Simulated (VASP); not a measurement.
# WS2 in VASP: single point with r2SCAN+rVV10

Aim: the single point of WS2 with r2SCAN+rVV10.

Everything below comes from runs of VASP 6.6.1. Logs are shortened: lines on timing, memory, paths and dates and some standing lists are left out, and cuts for length are marked.

### 1 The cell of the first run

The cell holds a slab with vacuum, 3 atoms: a = 3.174 Å, b = 3.174 Å, c = 21.340 Å, α = 90.00°, β = 90.00°, γ = 120.00°.

### 2 Single point, r2SCAN+rVV10

Input file POSCAR:

```
WS2
1.0
    3.1741876638      0.0000000000      0.0000000000
   -1.5870938319      2.7489271532      0.0000000000
    0.0000000000      0.0000000000     21.3400000000
S W
2 1
Direct
    0.6666666667      0.3333333333      0.3524308912
    0.6666666667      0.3333333333      0.4987902617
    0.3333333333      0.6666666667      0.4256117895
```

Input file INCAR.step1:

```
  ALGO = Normal
  DIPOL = 0.5 0.5 0.426
  EDIFF = 1E-5
  ENCUT = 440
  GGA = PE
  GGA_COMPAT = F
  IDIPOL = 3
  ISMEAR = 0
  LASPH = T
  LCHARG = F
  LDIPOL = T
  LREAL = F
  LWAVE = T
  NBANDS = 20
  NELM = 120
  NELMDL = -8
  PREC = Accurate
  SIGMA = 0.04
```

Input file INCAR.step2:

```
  ALGO = Normal
  BPARAM = 11.95
  CPARAM = 0.0093
  DIPOL = 0.5 0.5 0.426
  EDIFF = 1E-6
  ENCUT = 440
  GGA_COMPAT = F
  IDIPOL = 3
  ISIF = 2
  ISMEAR = 0
  ISTART = 1
  IVDW_NL = 2
  LASPH = T
  LCHARG = F
  LDIPOL = T
  LMIXTAU = T
  LREAL = F
  LUSE_VDW = T
  LWAVE = F
  METAGGA = R2SCAN
  NBANDS = 20
  NELM = 120
  PREC = Accurate
  SIGMA = 0.04
```

Input file KPOINTS:

```
k-points
0
Gamma
  12 12 1
```

Potentials or basis: VASP PAW PBE potentials, release 64 (S, W_sv).

Command:

```sh
$ cat potpaw_PBE.64/S/POTCAR potpaw_PBE.64/W_sv/POTCAR > POTCAR
$ cp INCAR.step1 INCAR
$ mpirun -np 1 vasp_std > vasp.out
$ cp INCAR.step2 INCAR
$ mpirun -np 1 vasp_std > vasp.out
```

OUTCAR:

```text
BPARAM = 11.95
   EDIFF = 1E-6
   ENCUT = 440
   ISIF = 2
   ISMEAR = 0
   ISTART = 1
   IVDW_NL = 2
   LASPH = T
   LREAL = F
   METAGGA = R2SCAN
   NELM = 120
   PREC = Accurate

 ion  position               nearest neighbor table
   1  0.667  0.333  0.352-   3 2.41   3 2.41   3 2.41
   2  0.667  0.333  0.499-   3 2.41   3 2.41   3 2.41
   3  0.333  0.667  0.426-   2 2.41   2 2.41   2 2.41   1 2.41   1 2.41   1 2.41

  LATTYP: Found a hexagonal cell.
 ALAT       =     3.1741876638
 C/A-ratio  =     6.7229799433

  Lattice vectors:

 A1 = (   3.1741876638,   0.0000000000,   0.0000000000)
 A2 = (  -1.5870938319,   2.7489271532,   0.0000000000)
 A3 = (   0.0000000000,   0.0000000000,  21.3400000000)

Analysis of symmetry for initial positions (statically):
=====================================================================
 Subroutine PRICEL returns:
 Original cell was already a primitive cell.

 Routine SETGRP: Setting up the symmetry group for a
 hexagonal supercell.

 Subroutine GETGRP returns: Found 12 space group operations
 (whereof  6 operations were pure point group operations)
 out of a pool of 24 trial point group operations.

The static configuration has the point symmetry C_3v.
 The point group associated with its full space group is D_3h.

Analysis of symmetry for dynamics (positions and initial velocities):
=====================================================================
 Subroutine PRICEL returns:
 Original cell was already a primitive cell.

 Routine SETGRP: Setting up the symmetry group for a
 hexagonal supercell.

 Subroutine GETGRP returns: Found 12 space group operations
 (whereof  6 operations were pure point group operations)
 out of a pool of 24 trial point group operations.

The dynamic configuration has the point symmetry C_3v.
 The point group associated with its full space group is D_3h.

 Subroutine INISYM returns: Found 12 space group operations
 (whereof  6 operations are pure point group operations),
 and found     1 'primitive' translations

----------------------------------------------------------------------------------------

                                     Primitive cell

  volume of cell :     186.2045

  direct lattice vectors                    reciprocal lattice vectors
     3.174187664  0.000000000  0.000000000     0.315041234  0.181889142  0.000000000
    -1.587093832  2.748927153  0.000000000     0.000000000  0.363778283  0.000000000
     0.000000000  0.000000000 21.340000000     0.000000000  0.000000000  0.046860356

  length of vectors
     3.174187664  3.174187664 21.340000000     0.363778283  0.363778283  0.046860356

[... 85 lines left out ...]
   TEBEG  =    0.0;   TEEND  =   0.0 temperature during run
   PSTRESS=    0.0 pullay stress
   NELECT =      26.0000    total number of electrons
   NUPDOWN=      -1.0000    fix difference up-down
   EMIN   =  10.00;   EMAX   =-10.00  energy-range for DOS
   EFERMI =   0.00;   METHOD = LEGACY
   ISMEAR =     0;   SIGMA  =   0.04  broadening in eV -4-tet -1-fermi 0-gaus
   EFERMI_NEDOS =   21; number of points for ismear=-14 and -15
   IALGO  =     38    algorithm
   IMIX   =      4    mixing-type and parameters
     AMIX     =   0.40;   BMIX     =  1.00
     AMIX_MAG =   1.60;   BMIX_MAG =  1.00
  volume/ion in A,a.u.               =      62.07       418.86
  Fermi-wavevector in a.u.,A,eV,Ry     =   0.849316  1.604974  9.814390  0.721337
  Thomas-Fermi vector in A             =   1.965117
   LORBIT       =      0    0 simple, 1 ext, 2 COOP (PROOUT), +10 PAW based schemes
   METAGGA = R2SCAN    functional components
   LHFCALC =     F    Hartree Fock is set to
   AEXX    =    0.0000 exact exchange contribution
   IVDW_NL    =     2    kernel type
   BPARAM     =11.9500
   IVDW    =     0    specifies the selected vdW correction
   LEPSILON=     F    determine dielectric tensor
   LRPA    =     F    only Hartree local field effects (RPA)
 non-spin polarized calculation
 Gauss-broadening in eV      SIGMA  =   0.04
  energy-cutoff  :      440.00
  volume of cell :      186.20
 maximum number of plane-waves:      3997
 NGX is ok and might be reduce to    24
   NGX = 11   NGY = 11   NGZ = 73

 number of electron      25.9999998 magnetization

 dipolmoment           0.000000      0.000000      0.000343 electrons x Angstroem

 Free energy of the ion-electron system (eV)
  ---------------------------------------------------
  ext. energy  EPLUGINS =         0.00000000
  ---------------------------------------------------
  free energy    TOTEN  =       -69.39182876 eV

  energy without entropy =      -69.39182876  energy(sigma->0) =      -69.39182876

 E-fermi :  -1.8971     XC(G=0):  -3.6770

 val. band max:       -2.3225491152   @ k =   0.3333   0.3333   0.0000
 cond. band min:      -0.3625291857   @ k =   0.3333   0.3333   0.0000
 fundamental gap:      1.9600199295
 Fermi energy:        -1.8970927509

 k-point     1 :       0.0000    0.0000    0.0000
  band No.  band energies     occupation
      1     -78.2562      2.00000
      2     -41.8507      2.00000
      3     -41.6878      2.00000
      4     -41.6878      2.00000
      5     -17.8270      2.00000
      6     -16.0876      2.00000
[... 426 lines left out ...]
     19       5.1461      0.00000
     20       7.6250      0.00000

------------------------ aborting loop because EDIFF is reached ----------------------------------------

 vacuum level on the upper side and lower side of the slab       (xc-potential included)        -0.063        -0.064

  FORCE on cell =-STRESS in cart. coord.  units (eV):
  Direction    XX          YY          ZZ          XY          YZ          ZX
  --------------------------------------------------------------------------------------
  -------------------------------------------------------------------------------------
  Total       -0.0131983     -0.0131983      0.0439546      0.0000000     -0.0000000      0.0000000
  in kB       -0.1135633     -0.1135633      0.3782028      0.0000000     -0.0000000      0.0000000
  external PRESSURE =       0.0503587 kB  Pullay stress =       0.0000000 kB

 VOLUME and BASIS-vectors are now :
 -----------------------------------------------------------------------------
  energy-cutoff  :      440.00
  volume of cell :      186.20
      direct lattice vectors                 reciprocal lattice vectors
     3.174187664  0.000000000  0.000000000     0.315041234  0.181889142  0.000000000
    -1.587093832  2.748927153  0.000000000     0.000000000  0.363778283  0.000000000
     0.000000000  0.000000000 21.340000000     0.000000000  0.000000000  0.046860356

 POSITION                                       TOTAL-FORCE (eV/Angst)
 -----------------------------------------------------------------------------------
      1.58709      0.91631      7.52088        -0.000000      0.000000     -0.024291
      1.58709      0.91631     10.64418        -0.000000      0.000000      0.024291
     -0.00000      1.83262      9.08256         0.000000     -0.000000      0.000000
 -----------------------------------------------------------------------------------
    total drift:                                0.000000     -0.000001      0.051662

  FREE ENERGIE OF THE ION-ELECTRON SYSTEM (eV)
  ---------------------------------------------------
  free  energy   TOTEN  =       -69.3918287648 eV

  energy  without entropy=      -69.3918287648  energy(sigma->0) =      -69.39182876

 vacuum level on the upper side and lower side of the slab         3.592         3.585
```

OUTCAR.step1:

```text
EDIFF = 1E-5
   ENCUT = 440
   GGA = PE
   ISMEAR = 0
   LASPH = T
   LREAL = F
   NELM = 120
[... 663 lines left out ...]
      1.58709      0.91631     10.64418         0.000000     -0.000000      0.286325
     -0.00000      1.83262      9.08256        -0.000000      0.000000     -0.000000
 -----------------------------------------------------------------------------------
    total drift:                                0.000000      0.000000      0.051823

  FREE ENERGIE OF THE ION-ELECTRON SYSTEM (eV)
  ---------------------------------------------------
  free  energy   TOTEN  =       -23.6677408608 eV

  energy  without entropy=      -23.6677408608  energy(sigma->0) =      -23.66774086

 vacuum level on the upper side and lower side of the slab         3.442         3.440
```

It took 11 min on 1 thread of AMD EPYC 7R43 (Zen 3), shared host; peak memory 0.58 GiB.

What came out:

| Item | Value |
| --- | --- |
| Free energy | -69.3918 eV |
| Largest force | 0.024 eV/Å |
| Band gap on the k mesh | 1.96 eV |

Forces in eV/Å, atoms in the order of the input:
```
S    0.000  0.000 -0.024
S    0.000  0.000  0.024
W    0.000  0.000  0.000
```

Caveat: the PAW data sets were made with another functional, which shifts forces and pressure a little; spin-orbit coupling is left out, which moves the levels of the heavy elements.
